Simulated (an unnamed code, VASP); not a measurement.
One calculation of La, two programs

```
La
1.0
     5.94874    0.00000    0.00000
    -2.97437    5.15176    0.00000
     0.00000    0.00000    3.56389
La
3
Direct
  0.00000 0.00000 0.00000
  0.33333 0.66667 0.50000
  0.66667 0.33333 0.50000
```

Alike in both runs: task single point; functional LDA; k mesh 7 × 7 × 10; occupations fermi-dirac, width 0.1 eV; no spin polarisation.

```csv
,VASP,unnamed code
version,VASP 6.6.1,unnamed code
potentials or method,"VASP PAW LDA potentials, release 64 (La)","plane waves (420 eV) with PAW, scalar-relativistic"
plane-wave cutoff (eV),520,420
valence electrons in the cell,33,33
```

The unnamed code gave:

* pressure (GPa): -3.0
* traceless stress, the component that is largest in VASP (GPa): 0.63

Which values does VASP return?

Pressure (GPa): -3.0; traceless stress, the component that is largest in VASP (GPa): 0.62.

The unnamed code warns that its potentials were made for another functional, while VASP's fit it. LDA's correlation is that of Perdew and Zunger in VASP and of Perdew and Wang (1992) in the unnamed code.

Spin-orbit coupling is off throughout.
